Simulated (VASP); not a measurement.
Write the native input for VASP 6.6.1 that does the following.

| Item | Value |
| --- | --- |
| Task | single point |
| Functional | r2SCAN |
| Potentials or basis | VASP PAW PBE potentials, release 64 (In_d) |
| Cutoff | 550 eV |
| k mesh | 6 × 6 × 2 |
| Occupations | gaussian, width 0.1 eV |
| Spin | no spin polarisation |
| Dipole correction | no |
| Further INCAR settings | ALGO = Normal; EDIFF = 1e-06; NBANDS = 34 |

In:

```
CELL_PARAMETERS angstrom
3.14402 -2.07795 0.00000
3.14402 2.07795 0.00000
0.00000 0.00000 8.47649
ATOMIC_POSITIONS crystal
In 0.85000 0.15000 0.11700
In 0.65000 0.35000 0.61700
In 0.15000 0.85000 0.88300
In 0.35000 0.65000 0.38300
```

The input as run:

POSCAR

```
In
1.0
    3.1440151445     -2.0779534966      0.0000000000
    3.1440151445      2.0779534966      0.0000000000
    0.0000000000      0.0000000000      8.4764901760
In
4
Direct
    0.8500000000      0.1500000000      0.1170000000
    0.6500000000      0.3500000000      0.6170000000
    0.1500000000      0.8500000000      0.8830000000
    0.3500000000      0.6500000000      0.3830000000
```

INCAR.step1

```
PREC = Accurate ; ENCUT = 550
ISMEAR = 0 ; SIGMA = 0.1
LREAL = F ; LASPH = T
NELM = 120 ; NBANDS = 34
GGA = PE ; ALGO = Normal
EDIFF = 1E-5 ; LWAVE = T
LCHARG = F ; GGA_COMPAT = F
```

INCAR.step2

```
PREC = Accurate ; ENCUT = 550
EDIFF = 1E-6 ; ISMEAR = 0
SIGMA = 0.1 ; LREAL = F
LASPH = T ; NELM = 120
ALGO = Normal ; ISIF = 2
LWAVE = F ; LCHARG = F
METAGGA = R2SCAN ; LMIXTAU = T
NBANDS = 34 ; ISTART = 1
GGA_COMPAT = F
```

KPOINTS

```
regular mesh
0
Gamma
  6 6 2
```

Potentials or basis: VASP PAW PBE potentials, release 64 (In_d).

Launch:

```sh
$ cat potpaw_PBE.64/In_d/POTCAR > POTCAR
$ cp INCAR.step1 INCAR
$ mpirun -np 1 vasp_std > vasp.out
$ cp INCAR.step2 INCAR
$ mpirun -np 1 vasp_std > vasp.out
```

Results of the run:

| Property | Result |
| --- | --- |
| Pressure | 9.7 GPa |
| Largest force | 5.428 eV/Å |
| Band gap on the k mesh | zero (bands 26 and 27 overlap by 5.09 eV) |

Caveat: the k points lie up to 0.37 Å⁻¹ apart, too coarse for converged energies and pressures of a metal; the PAW data sets were made with another functional, which shifts forces and pressure a little; spin-orbit coupling is left out, which moves the levels of the heavy elements.

It took 8.3 min on 1 thread of Oxide Virtual Turin-like Processor, on a shared host, peak memory 0.25 GiB.
